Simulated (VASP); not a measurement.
Write the native input for VASP 6.6.1 that does the following.

* Task: single point
* Functional: PBEsol
* Potentials or basis: VASP PAW PBE potentials, release 64 (Si)
* Cutoff: 500 eV
* k mesh: 10 × 10 × 10
* Occupations: gaussian, width 0.02 eV
* Spin: no spin polarisation
* Dipole correction: no
* Further INCAR settings: ALGO = Normal; EDIFF = 1e-06; NBANDS = 11

The structure of Si lies in POSCAR:

```
Si
1.0
    0.0217338523      2.7112980716      2.6895642193
    2.7112980716      0.0217338523      2.6895642193
    2.7330319238      2.7330319238     -0.0000000001
Si
2
Direct
    0.0011449448      0.0011449448     -0.0011449448
    0.2488550552      0.2488550552      0.2511449448
```

This cell differs from its parent crystal: strained cell.

The input as run:

INCAR

```
PREC     = Accurate       # precision mode
ENCUT    = 500            # plane-wave cutoff, eV
EDIFF    = 1E-6           # SCF threshold, eV
ISMEAR   = 0              # smearing method
SIGMA    = 0.02           # smearing width, eV
LREAL    = F              # projectors in reciprocal space
LASPH    = T              # aspherical terms in the spheres
NELM     = 120            # most SCF steps
ALGO     = Normal         # electronic algorithm
ISIF     = 2              # what is computed and relaxed
LWAVE    = F              # write WAVECAR
LCHARG   = T              # write CHGCAR
GGA      = PS             # functional
LELF     = T              # ELF
LVHAR    = T            
NBANDS   = 11             # bands
GGA_COMPAT= F
```

KPOINTS

```
Automatic mesh
0
Gamma
  10 10 10
```

Potentials or basis: VASP PAW PBE potentials, release 64 (Si).

Command:

```bash
$ cat potpaw_PBE.64/Si/POTCAR > POTCAR
$ mpirun -np 1 vasp_std > vasp.out
```

It gave:

```json
{
  "Pressure": "1.5 GPa",
  "Band gap on the k mesh": "0.32 eV (least direct gap 2.38 eV)"
}
```

Caveat: the cell differs from its parent crystal (strained cell); the PAW data sets were made with another functional, which shifts forces and pressure a little.

Wall time 52 s on 1 thread of Intel Xeon 8259CL (shared host), peak memory 0.19 GiB.
